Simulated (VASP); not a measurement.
The system is PbS.

```
CELL_PARAMETERS angstrom
0.00000 2.96575 2.96575
2.96575 0.00000 2.96575
2.96575 2.96575 0.00000
ATOMIC_POSITIONS crystal
Pb 0.00000 0.00000 0.00000
S 0.50000 0.50000 0.50000
```

* Program: VASP 6.6.1
* Task: relaxation of cell and atoms
* Functional: PBE
* Potentials or basis: VASP PAW PBE potentials, release 64 (Pb_d, S)
* Cutoff: 500 eV
* k mesh: 6 × 6 × 6
* Occupations: gaussian, width 0.01 eV
* Spin: no spin polarisation

At the start: pressure 2.1 GPa; volume 26.09 Å³/atom.

Q: Where does the relaxation end?

A: Over 3 steps the energy falls by 6.4 meV/atom and the volume is 27.07 Å³/atom (+3.8 %); space group Fm-3m (No. 225, to 0.1 Å) before and after.

The path:
| step | energy change (eV) | largest force (eV/Å) | pressure (GPa) | volume (Å³) |
| --- | --- | --- | --- | --- |
| 1 | 0.0000 | 0.0000 | 2.14 | 52.17 |
| 2 | -0.0113 | 0.0000 | -0.65 | 54.85 |
| 3 | -0.0128 | 0.0000 | 0.01 | 54.15 |

Final structure:
```xyz
2
Lattice="0.0000 3.0028 3.0028 3.0028 0.0000 3.0028 3.0028 3.0028 0.0000" Properties=species:S:1:pos:R:3 pbc="T T T"
Pb    0.0000    0.0000    0.0000
S     3.0028    3.0028    3.0028
```

The PBE cell relaxation behind this (2 atoms in its input) needed 28 s on one MPI rank of Intel Xeon 8481C. Launch command: `mpirun -np 1 vasp_std > vasp.out`. The host was shared with other jobs, which can slow a run.
